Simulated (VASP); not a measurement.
Wanted: the native input for a VASP 6.6.1 run.

```
Task                                : relaxation of the atoms
Functional                          : LDA
Potentials or basis                 : VASP PAW LDA potentials, release 64 (Ti_sv, Si)
Cutoff                              : 520 eV
k mesh                              : 9 × 9 × 1
Occupations                         : gaussian, width 0.1 eV
Spin                                : no spin polarisation
Dipole correction                   : yes
Atoms held fixed (from 0)           : [0, 1, 2, 3, 4]
Further INCAR settings              : ALGO = Fast; EDIFF = 1e-06; IBRION = 2; EDIFFG = -0.025; NSW = 36
Atoms held along some axes (from 0) : atom 5 along a and b
```

The structure of Ti5Si lies in POSCAR:

```
Ti5Si
1.0
    2.8641158409      0.0000000000      0.0000000000
   -1.4320579204      2.4803970776      0.0000000000
    0.0000000000      0.0000000000     24.4912645050
Ti Si
5 1
Selective dynamics
Direct
    0.6666666667      0.3333333333      0.1633235393  F F F
    0.3333333333      0.6666666667      0.2559152254  F F F
    0.6666666667      0.3333333333      0.3495151210  F F F
    0.3333333333      0.6666666667      0.4443907924  F F F
    0.6666666667      0.3333333333      0.5304448246  F F F
    0.6666666667      0.8333333333      0.6159975341  F F T
```

One way to write it, as run:

INCAR

```
SYSTEM = Ti5Si
  ALGO = Fast
  DIPOL = 0.5 0.5 0.393
  EDIFF = 1E-6
  EDIFFG = -0.025
  ENCUT = 520
  GGA = CA
  IBRION = 2
  IDIPOL = 3
  ISIF = 2
  ISMEAR = 0
  LASPH = .TRUE.
  LCHARG = .FALSE.
  LDIPOL = .TRUE.
  LREAL = .FALSE.
  LWAVE = .FALSE.
  NELM = 100
  NSW = 36
  PREC = Accurate
  SIGMA = 0.1
```

KPOINTS

```
k-points
0
G
  9 9 1
  0 0 0
```

Potentials or basis: VASP PAW LDA potentials, release 64 (Ti_sv, Si).

The run is started by

```console
$ cat potpaw_LDA.64/Ti_sv/POTCAR potpaw_LDA.64/Si/POTCAR > POTCAR
$ mpirun -np 1 vasp_std > vasp.out
```

Results of the run:

The energy gained by relaxing is 4.5 meV/atom, the ionic steps are 5 and the band gap on the k mesh is zero (bands 32 and 33 overlap by 0.93 eV).

It took 24 min on 1 thread of Oxide Virtual Turin-like Processor, with other jobs on the host, peak memory 0.29 GiB.
